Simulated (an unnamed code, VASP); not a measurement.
One calculation of SiO2, two programs

```
CELL_PARAMETERS angstrom
0.00000 4.69873 7.34186
2.34720 0.00000 7.34186
2.34720 4.63343 -0.10203
ATOMIC_POSITIONS crystal
Si 0.56154 0.56322 0.93597
Si 0.31007 0.31668 0.69233
Si 0.68846 0.68678 0.31403
Si 0.93993 0.93332 0.55767
O 0.62500 0.12500 0.62500
O 0.62500 0.62500 0.12500
O 0.62500 0.62500 0.62500
O 0.12500 0.62500 0.62500
O 0.18991 0.80686 0.18072
O 0.81816 0.18344 0.81026
O 0.43184 0.06656 0.43974
O 0.06009 0.44314 0.06928
```

Change from the starting cell: shear of c along a, cell held, atoms relaxed: -3.0 %.

Alike in both runs: functional LDA; k mesh 6 × 6 × 6; occupations gaussian, width 0.02 eV; no spin polarisation.

The unnamed code relaxed the structure, and its values are those at the end. VASP's run is a single point on that final structure, the one shown.

```csv
,VASP,unnamed code
version,VASP 6.6.1,unnamed code
potentials or method,"VASP PAW LDA potentials, release 64 (Si, O), cutoff 520 eV","scalar-relativistic, plane waves, PAW"
valence electrons in the cell,64,64
```

The unnamed code gave:

| Item | Value |
| --- | --- |
| gap on the k mesh at the Fermi level (eV) | 5.56 |
| least direct gap on the mesh (eV) | 5.56 |
| pressure (GPa) | -0.1 |
| rms of the force components (eV/Å) | 0.002 |

Question: Estimate VASP's values.

Answer: gap on the k mesh at the Fermi level (eV): 5.56; least direct gap on the mesh (eV): 5.56; pressure (GPa): 0.5; rms of the force components (eV/Å): 0.017.

LDA's correlation is that of Perdew and Zunger in VASP and of Perdew and Wang (1992) in the unnamed code. The unnamed code's warnings: stress scf threshold loose.

Time and hardware:

|  | unnamed code | VASP |
| --- | --- | --- |
| wall time | 70 s | not given |
| run on | 2 threads | 1 core |
| processor | virtual AMD Turin (Zen 5) | AMD EPYC 9755 |
| launch command | `dft run input.yaml --threads 2 --pin off --max-ram 5120MiB --backend cpu --events-out ev --progress --plain --runs-dir out` | `mpirun -np 1 vasp_std > vasp.out` |

Each time is that of a single run on a host shared with other jobs, which can slow it. The unnamed code's time covers its whole relaxation, of 5 steps. The unnamed code was a development build. These times show the scale of the cost.
